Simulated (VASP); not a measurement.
Here is a VASP 6.6.1 calculation.

INCAR

```
ALGO = Normal
DIPOL = 0.5 0.5 0.361
EDIFF = 1E-6
ENCUT = 400
GGA = PE
GGA_COMPAT = False
IDIPOL = 3
ISIF = 2
ISMEAR = -4
ISPIN = 2
IVDW = 12
LASPH = True
LCHARG = True
LDIPOL = True
LELF = True
LMAXMIX = 4
LORBIT = 11
LREAL = False
LVACPOTAV = True
LVHAR = True
LWAVE = False
MAGMOM = 0 0 0 1
NBANDS = 28
NELM = 200
NELMDL = -8
PREC = Accurate
SIGMA = 0.1
```

File KPOINTS:

```
k-points
0
Gamma
  9 9 1
```

POSCAR

```
Te2MoCl
1.0
    3.4444289661      0.0000000000      0.0000000000
   -1.7222144831      2.9829629862      0.0000000000
    0.0000000000      0.0000000000     19.2553066816
Mo Te Cl
1 2 1
Direct
    0.0000000000      0.0000000000      0.3052484927
    0.3333333333      0.6666666667      0.4027620442
    0.6666666667      0.3333333333      0.2077349411
    0.3333333333      0.8333333333      0.5274411070
```

Potentials or basis: VASP PAW PBE potentials, release 64 (Mo_sv, Te, Cl).

Command:

```sh
$ cat potpaw_PBE.64/Mo_sv/POTCAR potpaw_PBE.64/Te/POTCAR potpaw_PBE.64/Cl/POTCAR > POTCAR
$ mpirun -np 1 vasp_std > vasp.out
```

Estimate the dispersion energy per atom.

-0.386 eV.

What does it give for the site moments?

Mo +0.21; Te +0.06, +0.01; Cl +0.07 μB.

Predict the largest force.

0.305 eV/Å.

Forces on the atoms (eV/Å):
```
Mo   0.081 -0.235  0.119
Te   0.032 -0.140 -0.216
Te  -0.034  0.081  0.091
Cl  -0.078  0.294  0.006
```

Caveat: a moment this small can come from the mesh or the smearing; tetrahedron occupations give inexact forces and stress in metals.

The PBE+D3(BJ) single point behind this (4 atoms in its input) took 10 min on one MPI rank of Intel Xeon 8259CL. The host was shared with other jobs.
